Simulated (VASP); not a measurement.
# Sb in VASP: a series of runs

Runs on Sb. Level: PBE. Tasks: single point, relaxation of cell and atoms.

Program: VASP 6.6.1. These are calculated values, not measurements. Logs are shortened: lines on timing, memory, paths and dates and some standing lists are left out, and cuts for length are marked.

## (1) The cell of the first run

The cell holds a slab with vacuum, 1 atom: a = 2.973 Å, b = 2.973 Å, c = 16.000 Å, α = 90.00°, β = 90.00°, γ = 90.00°.

## (2) Single point, PBE, non-collinear spin, zero start, spin-orbit coupling

Contents of INCAR:

```
SYSTEM = Sb
  ALGO = Normal
  DIPOL = 0.5 0.5 0.500
  EDIFF = 1E-6
  ENCUT = 400
  GGA = PE
  GGA_COMPAT = .FALSE.
  IDIPOL = 3
  ISIF = 2
  ISMEAR = -1
  LASPH = .TRUE.
  LCHARG = .FALSE.
  LDIPOL = .TRUE.
  LORBIT = 11
  LORBMOM = .TRUE.
  LREAL = .FALSE.
  LSORBIT = .TRUE.
  LWAVE = .FALSE.
  MAGMOM = 0 0 0
  NBANDS = 16
  NELM = 200
  NELMDL = -8
  PREC = Accurate
  SIGMA = 0.05
```

Contents of KPOINTS:

```
k-points
0
G
  10 10 1
  0 0 0
```

Contents of POSCAR:

```
Sb
1.0
    2.9729417512      0.0000000000      0.0000000000
    0.0000000000      2.9729417512      0.0000000000
    0.0000000000      0.0000000000     16.0000000000
Sb
1
Direct
    0.0000000000      0.0000000000      0.5000000000
```

Potentials or basis: VASP PAW PBE potentials, release 64 (Sb).

Run with:

```
$ cat potpaw_PBE.64/Sb/POTCAR > POTCAR
$ mpirun -np 1 vasp_ncl > vasp.out
```

OUTCAR:

```text
SYSTEM = Sb
   EDIFF = 1E-6
   ENCUT = 400
   GGA = PE
   ISIF = 2
   ISMEAR = -1
   LASPH = .TRUE.
   LORBIT = 11
   LREAL = .FALSE.
   LSORBIT = .TRUE.
   NELM = 200
   NELMDL = -8
   PREC = Accurate

 ion  position               nearest neighbor table
   1  0.000  0.000  0.500-

  LATTYP: Found a simple tetragonal cell.
 ALAT       =     2.9729417512
 C/A-ratio  =     5.3818747016

  Lattice vectors:

 A1 = (   2.9729417512,   0.0000000000,   0.0000000000)
 A2 = (   0.0000000000,   2.9729417512,   0.0000000000)
 A3 = (   0.0000000000,   0.0000000000,  16.0000000000)

Analysis of symmetry for initial positions (statically):
=====================================================================
 Subroutine PRICEL returns:
 Original cell was already a primitive cell.

 Routine SETGRP: Setting up the symmetry group for a
 simple tetragonal supercell.

 Subroutine GETGRP returns: Found 16 space group operations
 (whereof 16 operations were pure point group operations)
 out of a pool of 16 trial point group operations.

The static configuration has the point symmetry D_4h.

Analysis of symmetry for dynamics (positions and initial velocities):
=====================================================================
 Subroutine PRICEL returns:
 Original cell was already a primitive cell.

 Routine SETGRP: Setting up the symmetry group for a
 simple tetragonal supercell.

 Subroutine GETGRP returns: Found 16 space group operations
 (whereof 16 operations were pure point group operations)
 out of a pool of 16 trial point group operations.

The dynamic configuration has the point symmetry D_4h.

Analysis of structural, dynamic, and magnetic symmetry:
=====================================================================
 Subroutine PRICEL returns:
 Original cell was already a primitive cell.

 Routine SETGRP: Setting up the symmetry group for a
 simple tetragonal supercell.

 Subroutine GETGRP returns: Found 16 space group operations
 (whereof 16 operations were pure point group operations)
 out of a pool of 16 trial point group operations.

The overall configuration has the point symmetry D_4h.

 Subroutine INISYM returns: Found 16 space group operations
 (whereof 16 operations are pure point group operations),
 and found     1 'primitive' translations

----------------------------------------------------------------------------------------

                                     Primitive cell

  volume of cell :     141.4141

  direct lattice vectors                    reciprocal lattice vectors
     2.972941751  0.000000000  0.000000000     0.336367169  0.000000000  0.000000000
     0.000000000  2.972941751  0.000000000     0.000000000  0.336367169  0.000000000
     0.000000000  0.000000000 16.000000000     0.000000000  0.000000000  0.062500000

  length of vectors
     2.972941751  2.972941751 16.000000000     0.336367169  0.336367169  0.062500000

  position of ions in fractional coordinates (direct lattice)
     0.000000000  0.000000000  0.500000000

  ion indices of the primitive-cell ions
   primitive index   ion index
                 1           1

----------------------------------------------------------------------------------------

 KPOINTS: k-points

Automatic generation of k-mesh.
 Grid dimensions read from file:
 generate k-points for:   10   10    1

 Generating k-lattice:

  Cartesian coordinates                     Fractional coordinates (reciprocal lattice)
     0.033636717  0.000000000  0.000000000     0.100000000  0.000000000  0.000000000
     0.000000000  0.033636717  0.000000000     0.000000000  0.100000000  0.000000000
[... 56 lines left out ...]
   EDIFFG = 0.1E-04   stopping-criterion for IOM
   NSW    =      0    number of steps for IOM
   IBRION =     -1    ionic relax: 0-MD 1-quasi-New 2-CG
   NFREE  =      0    steps in history (QN), initial steepest desc. (CG)
   ISIF   =      2    stress and relaxation
   ISYM   =      2    0-nonsym 1-usesym 2-fastsym
   POTIM  = 0.5000    time-step for ionic-motion
   TEBEG  =    0.0;   TEEND  =   0.0 temperature during run
   PSTRESS=    0.0 pullay stress
   NELECT =       5.0000    total number of electrons
   NUPDOWN=      -1.0000    fix difference up-down
   EMIN   =  10.00;   EMAX   =-10.00  energy-range for DOS
   EFERMI =   0.00;   METHOD = LEGACY
   ISMEAR =    -1;   SIGMA  =   0.05  broadening in eV -4-tet -1-fermi 0-gaus
   EFERMI_NEDOS =   21; number of points for ismear=-14 and -15
   IALGO  =     38    algorithm
   IMIX   =      4    mixing-type and parameters
     AMIX     =   0.40;   BMIX     =  1.00
     AMIX_MAG =   1.60;   BMIX_MAG =  1.00
  volume/ion in A,a.u.               =     141.41       954.31
  Fermi-wavevector in a.u.,A,eV,Ry     =   0.537321  1.015390  3.928192  0.288714
  Thomas-Fermi vector in A             =   1.563043
   LORBIT       =     11    0 simple, 1 ext, 2 COOP (PROOUT), +10 PAW based schemes
   GGA     = PE    functional components
   LHFCALC =     F    Hartree Fock is set to
   AEXX    =    0.0000 exact exchange contribution
   IVDW    =     0    specifies the selected vdW correction
   LEPSILON=     F    determine dielectric tensor
   LRPA    =     F    only Hartree local field effects (RPA)
  energy-cutoff  :      400.00
  volume of cell :      141.41
 maximum number of plane-waves:      5192
 NGX is ok and might be reduce to    20
   NGX =  9   NGY =  9   NGZ = 53

 number of electron       5.0000001 magnetization      -0.0000000     -0.0000000     -0.0000000

 number of electron       5.0000001 magnetization      -0.0000000      0.0000000     -0.0000000

 number of electron       5.0000001 magnetization       0.0000000      0.0000000     -0.0000000

 number of electron       5.0000001 magnetization       0.0000000      0.0000000      0.0000000

 dipolmoment           0.000000      0.000000     -0.000000 electrons x Angstroem

 Free energy of the ion-electron system (eV)
  ---------------------------------------------------
  ext. energy  EPLUGINS =         0.00000000
  ---------------------------------------------------
  free energy    TOTEN  =        -3.69041816 eV

  energy without entropy =       -3.68083571  energy(sigma->0) =       -3.68562693

 E-fermi :  -2.2331     XC(G=0):  -2.8304

 val. band max:       -2.3405537660   @ k =   0.3000   0.3000   0.0000
 cond. band min:      -2.2065015185   @ k =   0.5000   0.1000   0.0000
 fundamental gap:      0.1340522476
 Fermi energy:        -2.2330508429

 k-point     1 :       0.0000    0.0000    0.0000
  band No.  band energies     occupation
      1     -13.8549      1.00000
      2     -13.8549      1.00000
      3      -5.0681      1.00000
      4      -5.0681      1.00000
      5       1.1091      0.00000
      6       1.1091      0.00000
[... 376 lines left out ...]
      3      -5.1671      1.00000
      4      -5.1671      1.00000
      5      -4.6661      1.00000
      6      -4.6661      1.00000
[... 8 lines left out ...]
     15       6.8254      0.00000
     16       6.8254      0.00000

------------------------ aborting loop because EDIFF is reached ----------------------------------------

 vacuum level on the upper side and lower side of the slab       (xc-potential included)        -0.176        -0.176

  FORCE on cell =-STRESS in cart. coord.  units (eV):
  Direction    XX          YY          ZZ          XY          YZ          ZX
  --------------------------------------------------------------------------------------
  -------------------------------------------------------------------------------------
  Total       -0.3478156     -0.3478156     -0.0023467      0.0000000     -0.0000000     -0.0000000
  in kB       -3.9406409     -3.9406409     -0.0265872      0.0000000     -0.0000000     -0.0000000
  external PRESSURE =      -2.6359564 kB  Pullay stress =       0.0000000 kB

 VOLUME and BASIS-vectors are now :
 -----------------------------------------------------------------------------
  energy-cutoff  :      400.00
  volume of cell :      141.41
      direct lattice vectors                 reciprocal lattice vectors
     2.972941751  0.000000000  0.000000000     0.336367169  0.000000000  0.000000000
     0.000000000  2.972941751  0.000000000     0.000000000  0.336367169  0.000000000
     0.000000000  0.000000000 16.000000000     0.000000000  0.000000000  0.062500000

 POSITION                                       TOTAL-FORCE (eV/Angst)
 -----------------------------------------------------------------------------------
      0.00000      0.00000      8.00000         0.000000      0.000000      0.000000
 -----------------------------------------------------------------------------------
    total drift:                                0.000000      0.000000     -0.000000

  FREE ENERGIE OF THE ION-ELECTRON SYSTEM (eV)
  ---------------------------------------------------
  free  energy   TOTEN  =        -3.6904181567 eV

  energy  without entropy=       -3.6808357071  energy(sigma->0) =       -3.68562693

 vacuum level on the upper side and lower side of the slab         2.413         2.413

 orbital moment (x)

 # of ion     p       d       tot
 ----------------------------------------
  1         0.000   0.000   0.000
 ----------------------------------------
            0.000   0.000   0.000

 orbital moment (y)

 # of ion     p       d       tot
 ----------------------------------------
  1        -0.000   0.000  -0.000
 ----------------------------------------
           -0.000   0.000  -0.000

 orbital moment (z)

 # of ion     p       d       tot
 ----------------------------------------
  1         0.000  -0.000  -0.000
 ----------------------------------------
            0.000  -0.000  -0.000

 Spin-Orbit-Coupling matrix elements

 Ion:    1  E_soc:     -0.1538180
 l=   1
     0.0000000    -0.0281467    -0.0203493
    -0.0281467     0.0000000    -0.0281467
    -0.0203493    -0.0281467     0.0000000
 l=   2
     0.0000000    -0.0000542     0.0000000    -0.0000542    -0.0001190
    -0.0000542     0.0000000     0.0000199    -0.0000107    -0.0000340
     0.0000000     0.0000199     0.0000000     0.0000199     0.0000000
    -0.0000542    -0.0000107     0.0000199     0.0000000    -0.0000340
    -0.0001190    -0.0000340     0.0000000    -0.0000340     0.0000000
 l=   3
     0.0000000     0.0000000     0.0000000     0.0000000     0.0000000     0.0000000     0.0000000
     0.0000000     0.0000000     0.0000000     0.0000000     0.0000000     0.0000000     0.0000000
     0.0000000     0.0000000     0.0000000     0.0000000     0.0000000     0.0000000     0.0000000
     0.0000000     0.0000000     0.0000000     0.0000000     0.0000000     0.0000000     0.0000000
     0.0000000     0.0000000     0.0000000     0.0000000     0.0000000     0.0000000     0.0000000
     0.0000000     0.0000000     0.0000000     0.0000000     0.0000000     0.0000000     0.0000000
     0.0000000     0.0000000     0.0000000     0.0000000     0.0000000     0.0000000     0.0000000

 total charge

# of ion       s       p       d       tot
------------------------------------------
    1        1.206   1.133   0.028   2.367

 magnetization (x)

# of ion       s       p       d       tot
------------------------------------------
    1        0.000   0.000   0.000   0.000

 magnetization (y)

# of ion       s       p       d       tot
------------------------------------------
    1        0.000  -0.000   0.000  -0.000

 magnetization (z)

# of ion       s       p       d       tot
------------------------------------------
    1       -0.000   0.000   0.000  -0.000
```

Run time: 70 s. Hardware: 1 thread of Intel Xeon 8481C, shared host; peak memory 0.37 GiB.

Results:

* Free energy: -3.6904 eV
* Net moment: 0.00 μB per cell
* Valence electrons inside the program's atomic spheres: Sb 2.37

Moments on the atoms (μB; x, y, z):
```
Sb  0.00 0.00 0.00
```

## (3) Relaxation of cell and atoms, PBE

This run uses another cell than the first one.

Contents of INCAR:

```
SYSTEM = Sb
  PREC = Accurate
  ENCUT = 500
  EDIFF = 1E-7
  ISMEAR = -1
  SIGMA = 0.05
  LREAL = .FALSE.
  LASPH = .TRUE.
  NELM = 120
  ALGO = Normal
  ISIF = 3
  LWAVE = .FALSE.
  LCHARG = .FALSE.
  LDIPOL = .TRUE.
  IDIPOL = 3
  DIPOL = 0.5 0.5 0.500
  GGA = PE
  IBRION = 2
  NSW = 80
  EDIFFG = -0.01
  GGA_COMPAT = .FALSE.
  NELMIN = 4
  NELMDL = -8
```

Contents of KPOINTS:

```
Automatic mesh
0
G
  11 11 1
  0 0 0
```

Contents of POSCAR:

```
Sb
1.0
    2.7800000000      0.0000000000      0.0000000000
    0.0000000000      2.7800000000      0.0000000000
    0.0000000000      0.0000000000     22.0000000000
Sb
1
Direct
    0.0000000000      0.0000000000      0.5000000000
```

Potentials or basis: VASP PAW PBE potentials, release 64 (Sb).

Run with:

```
$ cat potpaw_PBE.64/Sb/POTCAR > POTCAR
$ mpirun -np 1 vasp_std > vasp.out
```

OUTCAR:

```text
SYSTEM = Sb
   PREC = Accurate
   ENCUT = 500
   EDIFF = 1E-7
   ISMEAR = -1
   LREAL = .FALSE.
   LASPH = .TRUE.
   NELM = 120
   ISIF = 3
   GGA = PE
   IBRION = 2
   NSW = 80
   EDIFFG = -0.01
   NELMIN = 4
   NELMDL = -8

 ion  position               nearest neighbor table
   1  0.000  0.000  0.500-

  LATTYP: Found a simple tetragonal cell.
 ALAT       =     2.7800000000
 C/A-ratio  =     7.9136690647

  Lattice vectors:

 A1 = (   2.7800000000,   0.0000000000,   0.0000000000)
 A2 = (   0.0000000000,   2.7800000000,   0.0000000000)
 A3 = (   0.0000000000,   0.0000000000,  22.0000000000)

Analysis of symmetry for initial positions (statically):
=====================================================================
 Subroutine PRICEL returns:
 Original cell was already a primitive cell.

 Routine SETGRP: Setting up the symmetry group for a
 simple tetragonal supercell.
[... 312 lines left out ...]
  -------------------------------------------------------------------------------------
  Total        0.0225818      0.0225818     -0.0009478      0.0000000     -0.0000000     -0.0000000
  in kB        0.1860636      0.1860636     -0.0078090      0.0000000     -0.0000000     -0.0000000
  external PRESSURE =       0.1214394 kB  Pullay stress =       0.0000000 kB
[... 22 lines left out ...]
--------------------------------------- Ionic step       14  -------------------------------------------

 number of electron       5.0000001 magnetization

 dipolmoment          -0.000000      0.000000     -0.000000 electrons x Angstroem

 Free energy of the ion-electron system (eV)
  ---------------------------------------------------
  ext. energy  EPLUGINS =         0.00000000
  ---------------------------------------------------
  free energy    TOTEN  =        -3.61598550 eV

  energy without entropy =       -3.60883933  energy(sigma->0) =       -3.61241242

 E-fermi :  -3.0494     XC(G=0):  -2.0682

 val. band max:       -3.1321300291   @ k =   0.3636   0.1818   0.0000
 cond. band min:      -3.0318651906   @ k =   0.4545   0.0000   0.0000
 fundamental gap:      0.1002648385
 Fermi energy:        -3.0494124171

 k-point     1 :       0.0000    0.0000    0.0000
  band No.  band energies     occupation
      1     -14.2865      2.00000
      2      -5.6067      2.00000
      3       0.4459      0.00000
      4       1.5333      0.00000
      5       1.8643      0.00000
      6       2.5394      0.00000
[... 172 lines left out ...]
 k-point    21 :       0.4545    0.4545    0.0000
  band No.  band energies     occupation
      1      -8.2695      2.00000
      2      -5.2109      2.00000
      3      -4.9620      2.00000
      4      -0.5341      0.00000
      5       1.0256      0.00000
      6       4.5367      0.00000

------------------------ aborting loop because EDIFF is reached ----------------------------------------

 vacuum level on the upper side and lower side of the slab       (xc-potential included)        -0.088        -0.088

  FORCE on cell =-STRESS in cart. coord.  units (eV):
  Direction    XX          YY          ZZ          XY          YZ          ZX
  --------------------------------------------------------------------------------------
  -------------------------------------------------------------------------------------
  Total        0.0075343      0.0075343     -0.0012132      0.0000000      0.0000000      0.0000000
  in kB        0.0620346      0.0620346     -0.0099891      0.0000000      0.0000000      0.0000000
  external PRESSURE =       0.0380267 kB  Pullay stress =       0.0000000 kB
[... 16 lines left out ...]
  FREE ENERGIE OF THE ION-ELECTRON SYSTEM (eV)
  ---------------------------------------------------
  free  energy   TOTEN  =        -3.6159854958 eV

  energy  without entropy=       -3.6088393343  energy(sigma->0) =       -3.61241242

 reached required accuracy - stopping structural energy minimisation

 vacuum level on the upper side and lower side of the slab         1.683         1.683
```

Run time: 2.2 min. Hardware: 1 thread of Intel Xeon 8481C, shared host; peak memory 0.25 GiB.

What came out:

| Quantity | Value |
| --- | --- |
| Free energy | -3.6160 eV |
| Relaxed cell | a = 2.974 Å, b = 2.974 Å, c = 22.007 Å, α = 90.00°, β = 90.00°, γ = 90.00° |
| Space group after relaxing (to 0.1 Å) | P4/mmm (No. 123) |
| Energy gained by relaxing | 216.6 meV/atom |
| Ionic steps | 14 |
| Band gap on the k mesh | zero (an odd number of electrons rules out a gap without spin polarisation) |

Step by step:
```tsv
step	energy change (eV)	largest force (eV/Å)	pressure (GPa)	volume (Å³)
1	0.0000	0.0000	1.99	170.02
2	-0.0183	0.0000	-1.11	226.03
3	-0.2161	0.0000	-0.08	195.89
4	-0.2166	0.0000	-0.01	194.73
5	-0.2166	0.0000	0.02	194.22
6	-0.2166	0.0000	0.02	194.24
7	-0.2166	0.0000	0.02	194.31
8	-0.2166	0.0000	0.02	194.32
9	-0.2166	0.0000	0.02	194.32
10	-0.2166	0.0000	0.02	194.33
11	-0.2166	0.0000	0.02	194.35
12	-0.2166	0.0000	0.02	194.38
13	-0.2166	0.0000	0.01	194.45
14	-0.2166	0.0000	0.00	194.59
```

Final structure:
```
Sb
1.0
     2.97354    0.00000    0.00000
     0.00000    2.97354    0.00000
     0.00000    0.00000   22.00747
Sb
1
Direct
  0.00000 0.00000 0.50000
```

Levels at points of the mesh, in eV from the Fermi level:
```tsv
k point	band 1	band 2	band 3	band 4	band 5	band 6
(0.00, 0.00, 0.00)	-11.24	-2.56	3.50	4.58	4.91	5.59
```

Caveat: spin-orbit coupling is left out, which moves the levels of the heavy elements; an odd number of electrons without spin polarisation forces a metal; a magnetic or distorted state may lie lower.

The gap in the log of VASP goes by the Fermi energy; the results here count the filled bands.